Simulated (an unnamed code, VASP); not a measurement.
**One calculation of BeHF3, two programs**

INCAR

```
SYSTEM = BeHF3
PREC = Accurate
ENCUT = 600
EDIFF = 1E-6
ISMEAR = 0
SIGMA = 0.1
LREAL = .FALSE.
LASPH = .TRUE.
NELM = 60
ALGO = Normal
ISIF = 3
LWAVE = .FALSE.
LCHARG = .FALSE.
GGA = PE
IBRION = 2
NSW = 90
EDIFFG = -0.04
```

KPOINTS

```
Automatic mesh
0
G
  4 4 4
  0 0 0
```

The input POSCAR:

```
BeHF3
1.0
    3.7688200700      0.0000000000      0.0000000000
    0.0000000000      3.7688200700      0.0000000000
    0.0000000000      0.0000000000      3.7688200700
Be H F
1 1 3
Direct
    0.5000000000      0.5000000000      0.5000000000
    0.0000000000      0.0000000000      0.0000000000
    0.0000000000      0.5000000000      0.5000000000
    0.5000000000      0.0000000000      0.5000000000
    0.5000000000      0.5000000000      0.0000000000
```

Input for the unnamed code:

```yaml
crystal:
  lattice:
    - [3.76882007, 0.0, 0.0]
    - [0.0, 3.76882007, 0.0]
    - [0.0, 0.0, 3.76882007]
  atoms:
    - { symbol: Be, position: [0.5, 0.5, 0.5] }
    - { symbol: H, position: [0.0, 0.0, 0.0] }
    - { symbol: F, position: [0.0, 0.5, 0.5] }
    - { symbol: F, position: [0.5, 0.0, 0.5] }
    - { symbol: F, position: [0.5, 0.5, 0.0] }
basis:
  ecutwfc: 420
kpoints:
  mp_grid: { grid: [4, 4, 4] }
hamiltonian:
  xc: pbe
scf:
  occupations: { method: gaussian, width: 0.1 }
  lower_state_search: "off"
output:
  forces: true
  stress: true
  eigenvalues: true
relax:
  adjacent_minimum: "off"
  f_tol: 0.04
  max_steps: 70
  cell: { stress_tol: 0.4 }
```

Change from the starting cell: species swapped into the Ba3PbO type (Pm-3m, No. 221).

Alike in both runs: task relaxation of cell and atoms; functional PBE; k mesh 4 × 4 × 4; occupations gaussian, width 0.1 eV; no spin polarisation.

```csv
,VASP,unnamed code
version,VASP 6.6.1,unnamed code
potentials or method,"VASP PAW PBE potentials, release 64 (Be, H, F), cutoff 600 eV","scalar-relativistic, plane waves, PAW"
valence electrons in the cell,24,24
```

```tsv
	VASP	unnamed code	unnamed code less VASP
gap on the k mesh at the Fermi level, each at its own relaxed structure (eV)	none	none	-
relaxed volume (Å³/atom)	8.16	8.20	+0.046
relaxed length of the cell vector where the two differ most in proportion (Å)	3.442	3.449	+0.0065
```

A gap of «none» marks a metal or a gap that the smearing closes.

The k mesh is coarse, so the values compare programs but aren't converged. Noted on VASP's run: the volume moved by over 15 %.

Run times:

- unnamed code: 2 s of wall time on 1 thread of an AMD EPYC 9R45 (Zen 5), started by `dft run input.yaml --threads 1 --pin off --max-ram 2048MiB --backend cpu --events-out ev --progress --plain --runs-dir out`.

Each run was timed once on a shared host, so it is rough. The unnamed code's time covers its whole relaxation, of 7 steps. The unnamed code was a development build.
